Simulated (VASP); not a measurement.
Ti4B: single point with PBE

Crystal: Ti4B.

```
CELL_PARAMETERS angstrom
-2.51466 2.51466 2.51466
2.51466 -2.51466 2.51466
2.51466 2.51466 -2.51466
ATOMIC_POSITIONS crystal
Ti 0.61853 0.61853 0.61853
Ti 0.00000 0.00000 0.38147
Ti 0.00000 0.38147 0.00000
Ti 0.38147 0.00000 0.00000
B 0.00000 0.00000 0.00000
```

The cell was generated, and may not be a known phase.

```json
{"Program": "VASP 6.6.1", "Task": "single point", "Functional": "PBE", "Potentials or basis": "VASP PAW PBE potentials, release 64 (Ti_sv, B)", "Cutoff": "520 eV", "k mesh": "6 × 6 × 6", "Occupations": "gaussian, width 0.1 eV", "Spin": "no spin polarisation"}
```

```json
{"Pressure": "76.8 GPa", "Largest force": "10.645 eV/Å", "Band gap on the k mesh": "zero (an odd number of electrons rules out a gap without spin polarisation)"}
```

Forces on the atoms (eV/Å):
```
Ti  -6.146 -6.146 -6.146
Ti   6.146  6.146 -6.146
Ti   6.146 -6.146  6.146
Ti  -6.146  6.146  6.146
B    0.000  0.000  0.000
```

Levels at points of the mesh, in eV from the Fermi level:
| k point | band 22 | band 23 | band 24 | band 25 | band 26 | band 27 | band 28 | band 29 |
| --- | --- | --- | --- | --- | --- | --- | --- | --- |
| (0.00, 0.00, 0.00) | -2.63 | -2.63 | -0.06 | -0.06 | 0.18 | 0.18 | 0.18 | 1.29 |
| (0.50, 0.00, 0.00) | -2.16 | -1.74 | -0.75 | -0.33 | 0.02 | 0.49 | 0.74 | 0.81 |
| (0.50, 0.50, 0.50) | -0.97 | -0.97 | -0.84 | -0.84 | -0.23 | 0.71 | 0.71 | 0.71 |

Run time: 54 s on 1 thread of Intel(R) Xeon(R) Platinum 8559C (Emerald Rapids), on a shared host, peak memory 0.18 GiB.

Caveat: the cell stands under pressure; forces of over 1 eV/Å act on the atoms, so gaps and moduli don't describe the material at rest.
